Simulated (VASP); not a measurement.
Input of a VASP 6.6.1 run:

File POSCAR:

```
B4Sb3P
1.0
    3.5825565176      0.0000000000      0.0000000000
    0.0000000000      3.5825565176      0.0000000000
    0.0000000000      0.0000000000     10.1872683521
P B Sb
1 4 3
Direct
    0.0000000000      0.0000000000      0.0000000000
    0.0000000000      0.5000000000      0.8960907975
    0.5000000000      0.0000000000      0.6313066697
    0.0000000000      0.5000000000      0.3686933303
    0.5000000000      0.0000000000      0.1039092025
    0.5000000000      0.5000000000      0.7623765677
    0.0000000000      0.0000000000      0.5000000000
    0.5000000000      0.5000000000      0.2376234323
```

The input INCAR.step1:

```
SYSTEM = B4Sb3P
PREC     = Accurate       ! precision mode
ENCUT    = 550            ! plane-wave cutoff, eV
ISMEAR   = -1             ! smearing method
SIGMA    = 0.02           ! smearing width, eV
LREAL    = .False.        ! projectors in reciprocal space
LASPH    = .True.         ! aspherical terms in the spheres
NELM     = 120            ! most SCF steps
NBANDS   = 26             ! bands
GGA      = PE             ! functional
ALGO     = Normal         ! electronic algorithm
EDIFF    = 1E-5           ! SCF threshold, eV
LWAVE    = .True.         ! write WAVECAR
LCHARG   = .False.        ! write CHGCAR
GGA_COMPAT= .False.
```

The input INCAR.step2:

```
SYSTEM = B4Sb3P
PREC     = Accurate       ! precision mode
ENCUT    = 550            ! plane-wave cutoff, eV
EDIFF    = 1E-6           ! SCF threshold, eV
ISMEAR   = -1             ! smearing method
SIGMA    = 0.02           ! smearing width, eV
LREAL    = .False.        ! projectors in reciprocal space
LASPH    = .True.         ! aspherical terms in the spheres
NELM     = 120            ! most SCF steps
ALGO     = Normal         ! electronic algorithm
ISIF     = 2              ! what is computed and relaxed
LWAVE    = .False.        ! write WAVECAR
LCHARG   = .False.        ! write CHGCAR
METAGGA  = R2SCAN         ! meta-GGA
LMIXTAU  = .True.       
NBANDS   = 26             ! bands
ISTART   = 1            
GGA_COMPAT= .False.
```

KPOINTS

```
Automatic mesh
0
Gamma
  6 6 2
  0 0 0
```

Potentials or basis: VASP PAW PBE potentials, release 64 (P, B, Sb).

Command:

```bash
$ cat potpaw_PBE.64/P/POTCAR potpaw_PBE.64/B/POTCAR potpaw_PBE.64/Sb/POTCAR > POTCAR
$ cp INCAR.step1 INCAR
$ mpirun -np 1 vasp_std > vasp.out
$ cp INCAR.step2 INCAR
$ mpirun -np 1 vasp_std > vasp.out
```

Predict the band gap on the k mesh.

0.30 eV (least direct gap 0.34 eV).

What does it give for the largest force?

0.076 eV/Å.

Estimate the pressure.

0.4 GPa.

Forces on the atoms (eV/Å):
```
P    0.000  0.000  0.000
B    0.000  0.000  0.076
B    0.000  0.000 -0.001
B    0.000  0.000  0.001
B    0.000  0.000 -0.076
Sb   0.000  0.000  0.005
Sb   0.000  0.000  0.000
Sb   0.000  0.000 -0.005
```

Caveat: semilocal functionals underestimate gaps, and a narrow one can read as zero; the PAW data sets were made with another functional, which shifts forces and pressure a little; spin-orbit coupling is left out, which moves the levels of the heavy elements. A k mesh can miss the band edges.

Timing: the r2SCAN single point behind this (8 atoms in its input) needed 3.1 min on one MPI rank of Intel Xeon Platinum 8259CL (Skylake/Cascade Lake). The host was shared, so the time is rough.
